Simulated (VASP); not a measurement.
# Co (P6_3/mmc) in VASP: a series of runs, part 2 of 2

VASP 6.6.1.

## 4. Single point, LDA (volume scaled by 0.88)

INCAR

```
SYSTEM = Co
PREC = Accurate ; ENCUT = 520
EDIFF = 1E-6 ; ISMEAR = -1
SIGMA = 0.1 ; LREAL = .False.
LASPH = .True. ; NELM = 100
ALGO = Normal ; ISIF = 2
LWAVE = .False. ; LCHARG = .True.
GGA = CA ; LELF = .True.
LVHAR = .True. ; NBANDS = 16
```

KPOINTS

```
Automatic mesh
0
Gamma
  25 25 13
  0 0 0
```

POSCAR

```
Co
1.0
    2.2994681690      0.0000000000      0.0000000000
   -1.1497340845      1.9913978496      0.0000000000
    0.0000000000      0.0000000000      3.7044271797
Co
2
Direct
    0.3333333333      0.6666666667      0.2500000000
    0.6666666667      0.3333333333      0.7500000000
```

Potentials or basis: VASP PAW LDA potentials, release 64 (Co).

Started as:

```
$ cat potpaw_LDA.64/Co/POTCAR > POTCAR
$ mpirun -np 1 vasp_std > vasp.out
```

OUTCAR:

```text
SYSTEM = Co
   PREC = Accurate
   ENCUT = 520
   EDIFF = 1E-6
   ISMEAR = -1
   LREAL = .False.
   LASPH = .True.
   NELM = 100
   ISIF = 2
   GGA = CA

 ion  position               nearest neighbor table
   1  0.333  0.667  0.250-   2 2.28   2 2.28   2 2.28   2 2.28   2 2.28   2 2.28
   2  0.667  0.333  0.750-   1 2.28   1 2.28   1 2.28   1 2.28   1 2.28   1 2.28

  LATTYP: Found a hexagonal cell.
 ALAT       =     2.2994681690
 C/A-ratio  =     1.6109930242

  Lattice vectors:

 A1 = (   2.2994681690,   0.0000000000,   0.0000000000)
 A2 = (  -1.1497340845,   1.9913978496,   0.0000000000)
 A3 = (   0.0000000000,   0.0000000000,   3.7044271797)

Analysis of symmetry for initial positions (statically):
=====================================================================
 Subroutine PRICEL returns:
 Original cell was already a primitive cell.

 Routine SETGRP: Setting up the symmetry group for a
 hexagonal supercell.

 Subroutine GETGRP returns: Found 24 space group operations
 (whereof 12 operations were pure point group operations)
 out of a pool of 24 trial point group operations.

The static configuration has the point symmetry D_3d.
 The point group associated with its full space group is D_6h.

Analysis of symmetry for dynamics (positions and initial velocities):
=====================================================================
 Subroutine PRICEL returns:
 Original cell was already a primitive cell.

 Routine SETGRP: Setting up the symmetry group for a
 hexagonal supercell.

 Subroutine GETGRP returns: Found 24 space group operations
 (whereof 12 operations were pure point group operations)
 out of a pool of 24 trial point group operations.

The dynamic configuration has the point symmetry D_3d.
 The point group associated with its full space group is D_6h.

 Subroutine INISYM returns: Found 24 space group operations
 (whereof 12 operations are pure point group operations),
 and found     1 'primitive' translations

[... 115 lines left out ...]
  volume/ion in A,a.u.               =       8.48        57.24
  Fermi-wavevector in a.u.,A,eV,Ry     =   1.669796  3.155458 37.936033  2.788220
  Thomas-Fermi vector in A             =   2.755406
   LORBIT       =      0    0 simple, 1 ext, 2 COOP (PROOUT), +10 PAW based schemes
   GGA     = CA    functional components
   LHFCALC =     F    Hartree Fock is set to
   AEXX    =    0.0000 exact exchange contribution
   IVDW    =     0    specifies the selected vdW correction
   LEPSILON=     F    determine dielectric tensor
   LRPA    =     F    only Hartree local field effects (RPA)
 non-spin polarized calculation
  energy-cutoff  :      520.00
  volume of cell :       16.96
 maximum number of plane-waves:       482
 NGX is ok and might be reduce to    18
   NGX =  9   NGY =  9   NGZ = 13

 number of electron      17.9999982 magnetization

 Free energy of the ion-electron system (eV)
  ---------------------------------------------------
  ext. energy  EPLUGINS =         0.00000000
  ---------------------------------------------------
  free energy    TOTEN  =       -15.83668336 eV

  energy without entropy =      -15.70054330  energy(sigma->0) =      -15.76861333

 E-fermi :  14.1245     XC(G=0): -15.2594

 val. band max:       14.1238260769   @ k =   0.2800   0.2000   0.1538
 cond. band min:      14.1268570646   @ k =   0.4000   0.2000   0.2308
 fundamental gap:      0.0030309877
 Fermi energy:        14.1245357911

 k-point     1 :       0.0000    0.0000    0.0000
  band No.  band energies     occupation
      1       3.6110      2.00000
      2       7.8367      2.00000
      3      11.5326      2.00000
      4      11.5524      2.00000
      5      11.5524      2.00000
      6      12.0581      2.00000
[... 433 lines left out ...]
      3       8.6868      2.00000
      4      11.1577      2.00000
      5      11.2903      2.00000
      6      11.6333      2.00000
[... 8 lines left out ...]
     15      30.0500      0.00000
     16      31.0243      0.00000

 [... further k-points ...]

------------------------ aborting loop because EDIFF is reached ----------------------------------------

  FORCE on cell =-STRESS in cart. coord.  units (eV):
  Direction    XX          YY          ZZ          XY          YZ          ZX
  --------------------------------------------------------------------------------------
  -------------------------------------------------------------------------------------
  Total        5.4422819      5.4422819      5.5589032      0.0000000      0.0000000      0.0000000
  in kB      514.0260397    514.0260397    525.0409739      0.0000000      0.0000000      0.0000000
  external PRESSURE =     517.6976844 kB  Pullay stress =       0.0000000 kB

 VOLUME and BASIS-vectors are now :
 -----------------------------------------------------------------------------
  energy-cutoff  :      520.00
  volume of cell :       16.96
      direct lattice vectors                 reciprocal lattice vectors
     2.299468169  0.000000000  0.000000000     0.434883167  0.251079914  0.000000000
    -1.149734084  1.991397850  0.000000000     0.000000000  0.502159827  0.000000000
     0.000000000  0.000000000  3.704427180     0.000000000  0.000000000  0.269947269

 POSITION                                       TOTAL-FORCE (eV/Angst)
 -----------------------------------------------------------------------------------
     -0.00000      1.32760      0.92611        -0.000000     -0.000000      0.000000
      1.14973      0.66380      2.77832         0.000000      0.000000      0.000000
 -----------------------------------------------------------------------------------
    total drift:                                0.000000     -0.000000     -0.000000

  FREE ENERGIE OF THE ION-ELECTRON SYSTEM (eV)
  ---------------------------------------------------
  free  energy   TOTEN  =       -15.8366833610 eV

  energy  without entropy=      -15.7005432980  energy(sigma->0) =      -15.76861333
```

OSZICAR:

```text
N       E                     dE             d eps       ncg     rms          rms(c)
DAV:   1     0.732601844371E+02    0.73260E+02   -0.84220E+03 15240   0.164E+03
DAV:   2    -0.159022574542E+02   -0.89162E+02   -0.81820E+02 14624   0.248E+02
DAV:   3    -0.182254258839E+02   -0.23232E+01   -0.22784E+01 17856   0.539E+01
DAV:   4    -0.182647063047E+02   -0.39280E-01   -0.39270E-01 20264   0.548E+00
DAV:   5    -0.182651544537E+02   -0.44815E-03   -0.44814E-03 18248   0.541E-01    0.197E+01
DAV:   6    -0.160890744796E+02    0.21761E+01   -0.75900E+00 16968   0.635E+01    0.439E+00
DAV:   7    -0.158927058507E+02    0.19637E+00   -0.75873E-01 18432   0.181E+01    0.326E+00
DAV:   8    -0.158402850139E+02    0.52421E-01   -0.16849E-02 24224   0.234E+00    0.743E-01
DAV:   9    -0.158366367727E+02    0.36482E-02   -0.11261E-03 17752   0.409E-01    0.926E-02
DAV:  10    -0.158366867038E+02   -0.49931E-04   -0.74070E-05 18480   0.910E-02    0.479E-02
DAV:  11    -0.158366837219E+02    0.29819E-05   -0.23918E-06 15200   0.258E-02    0.584E-03
DAV:  12    -0.158366833610E+02    0.36087E-06   -0.35399E-07  8912   0.133E-02
   1 F= -.15836683E+02 E0= -.15768613E+02  d E =-.136140E+00
```

It took 68 s on 1 thread of AMD EPYC 7R13 (Zen 3), shared host; peak memory 0.18 GiB.

What came out:

```
Free energy            : -15.8367 eV
Pressure               : 51.8 GPa
Band gap on the k mesh : zero (band 9 reaches 14.63 eV, above the bottom of band 10 at 12.55 eV)
```

Caveat: the run has no spin polarisation.

## 5. Single point, LDA (volume scaled by 0.92)

INCAR

```
SYSTEM = Co
ALGO     = Normal         ! electronic algorithm
EDIFF    = 1E-7           ! SCF threshold, eV
ENCUT    = 520            ! plane-wave cutoff, eV
ISIF     = 2              ! what is computed and relaxed
ISMEAR   = -1             ! smearing method
LASPH    = .TRUE.         ! aspherical terms in the spheres
LCHARG   = .FALSE.        ! write CHGCAR
LREAL    = .FALSE.        ! projectors in reciprocal space
LWAVE    = .FALSE.        ! write WAVECAR
NBANDS   = 16             ! bands
NELM     = 80             ! most SCF steps
PREC     = Accurate       ! precision mode
SIGMA    = 0.1            ! smearing width, eV
```

KPOINTS

```
k-points
0
G
  25 25 13
  0 0 0
```

POSCAR

```
Co
1.0
    2.3337936500      0.0000000000      0.0000000000
   -1.1668968250      2.0211245881      0.0000000000
    0.0000000000      0.0000000000      3.7597252902
Co
2
Direct
    0.3333333333      0.6666666667      0.2500000000
    0.6666666667      0.3333333333      0.7500000000
```

Started as:

```
$ cat potpaw_LDA.64/Co/POTCAR > POTCAR
$ mpirun -np 1 vasp_std > vasp.out
```

It took 77 s on 1 thread of AMD EPYC 7R13 (Zen 3), shared host; peak memory 0.18 GiB.

It converged, with:

```
Free energy            : -16.0316 eV
Pressure               : 30.1 GPa
Band gap on the k mesh : zero (band 9 reaches 13.75 eV, above the bottom of band 10 at 11.79 eV)
```

Stress tensor (GPa, compression positive):
```
29.85  0.00  0.00
 0.00 29.85  0.00
 0.00  0.00 30.46
```

Levels at points of the mesh, in eV from the Fermi level:
```csv
k point,band 5,band 6,band 7,band 8,band 9,band 10,band 11,band 12,band 13,band 14
"(0.00, 0.00, 0.00)",-2.40,-1.93,-1.93,-1.45,-1.45,-0.15,0.13,0.13,8.74,23.49
```

Caveat: the run has no spin polarisation. Spin polarisation is off, so any magnetic state and its effect on volume and gap are missing.

## 6. Summary

| task | cell | k mesh | cutoff (eV) | gap on the mesh (eV) | pressure (GPa) |
| --- | --- | --- | --- | --- | --- |
| single point | a = 2.400, b = 2.400, c = 3.866 Å, angles 90.0, 90.0, 120.0°, 2 atoms | 14 × 14 × 8 | 520 | none | -0.9 |
| relaxation of cell and atoms | relaxed from a = 2.507, b = 2.507, c = 4.069 Å, angles 90.0, 90.0, 120.0°, 2 atoms | 14 × 14 × 8 | 600 | none | 0.0 |
| single point | a = 2.299, b = 2.299, c = 3.704 Å, angles 90.0, 90.0, 120.0°, 2 atoms | 25 × 25 × 13 | 520 | none | 51.8 |
| single point | a = 2.334, b = 2.334, c = 3.760 Å, angles 90.0, 90.0, 120.0°, 2 atoms | 25 × 25 × 13 | 520 | none | 30.1 |

Alike in all rows: level LDA; potentials or basis VASP PAW LDA potentials, release 64 (Co); no spin polarisation; smearing fermi-dirac 0.1 eV.

Caveats: the run has no spin polarisation.

Absolute energies hang on the potentials; compare differences alone.
